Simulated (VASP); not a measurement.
Input of a VASP 6.6.1 run:

The input INCAR:

```
PREC = Accurate
ENCUT = 520
EDIFF = 1E-7
ISMEAR = 0
SIGMA = 0.1
LREAL = False
LASPH = True
NELM = 100
ALGO = Fast
ISIF = 2
LWAVE = False
LCHARG = False
GGA = PE
NBANDS = 34
```

Contents of KPOINTS:

```
regular mesh
0
Gamma
  6 6 4
```

File POSCAR:

```
Rb2Ag3
1.0
    5.0822720600      0.0000000000      0.0000000000
   -2.5411360300      4.4013767200      0.0000000000
    0.0000000000      0.0000000000      7.0881271300
Rb Ag
2 3
Direct
    0.0000000000      0.0000000000      0.7459198700
    0.0000000000      0.0000000000      0.2540801300
    0.6254892900      0.0000000000      0.5000000000
    0.0000000000      0.6254892900      0.5000000000
    0.3745107100      0.3745107100      0.5000000000
```

Potentials or basis: VASP PAW PBE potentials, release 64 (Rb_sv, Ag).

Command:

```bash
$ cat potpaw_PBE.64/Rb_sv/POTCAR potpaw_PBE.64/Ag/POTCAR > POTCAR
$ mpirun -np 1 vasp_std > vasp.out
```

Question: Estimate the pressure.

Answer: 14.8 GPa.

Question: Predict the largest force.

Answer: 5.460 eV/Å.

Question: What does it give for the band gap on the k mesh?

Answer: Zero (an odd number of electrons rules out a gap without spin polarisation).

Forces in eV/Å, atoms in the order of the input:
```
Rb   0.000  0.000  5.460
Rb   0.000  0.000 -5.460
Ag  -3.297  0.000  0.000
Ag   1.649 -2.855  0.000
Ag   1.649  2.855  0.000
```

Caveat: the stress differs along the axes, from 11 to 21 GPa; forces of over 1 eV/Å act on the atoms, so gaps and moduli don't describe the material at rest.

Cost: a run of the PBE single point behind this (5 atoms in its input) took 1.9 min (wall time) on one MPI rank of Intel Xeon 6975P-C (Granite Rapids). The host was shared with other jobs.
